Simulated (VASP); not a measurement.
The system is SbW (rocksalt type).

```
W Sb
1.0
     0.00000    2.81750    2.81750
     2.81750    0.00000    2.81750
     2.81750    2.81750    0.00000
W Sb
1 1
Direct
  0.00000 0.00000 0.00000
  0.50000 0.50000 0.50000
```

```yaml
Program: VASP 6.6.1
Task: relaxation of cell and atoms
Functional: PBEsol
Potentials_or_basis: VASP PAW PBE potentials, release 64 (W_sv, Sb)
Cutoff: 500 eV
k_mesh: 12 × 12 × 12
Occupations: fermi-dirac, width 0.05 eV
Spin: no spin polarisation
```

At the start: pressure -9.9 GPa; volume 22.37 Å³/atom.

Question: How do energy, volume and symmetry change on relaxing?

Answer: Over 7 steps the energy falls by 58.9 meV/atom and the volume is 20.60 Å³/atom (-7.9 %); space group Fm-3m (No. 225, to 0.1 Å) before and after.

The path:
```csv
step,energy change (eV),largest force (eV/Å),pressure (GPa),volume (Å³)
1,0.0000,0.0000,-9.88,44.73
2,0.2031,0.0000,23.99,36.38
3,-0.1177,0.0000,-0.39,41.31
4,-0.1178,0.0000,-0.07,41.22
5,-0.1178,0.0000,0.18,41.15
6,-0.1178,0.0000,-0.24,41.27
7,-0.1178,0.0000,0.01,41.20
```

Final structure:
```cif
data_structure
_symmetry_space_group_name_H-M 'P 1'
_symmetry_Int_Tables_number 1
_cell_length_a 3.8767
_cell_length_b 3.8767
_cell_length_c 3.8767
_cell_angle_alpha 60.000
_cell_angle_beta 60.000
_cell_angle_gamma 60.000
_cell_volume 41.20
loop_
_atom_site_label
_atom_site_type_symbol
_atom_site_fract_x
_atom_site_fract_y
_atom_site_fract_z
_atom_site_occupancy
W1 W 0.00000 0.00000 0.00000 1
Sb1 Sb 0.50000 0.50000 0.50000 1
```

Caveat: the PAW data sets were made with another functional, which shifts forces and pressure a little; an odd number of electrons without spin polarisation forces a metal; a magnetic or distorted state may lie lower.

The PBEsol cell relaxation behind this (2 atoms in its input) took 3.6 min (wall time) on one MPI rank of Intel Xeon (Emerald Rapids). Launch command: `mpirun -np 1 vasp_std > vasp.out`. The host was shared with other jobs.
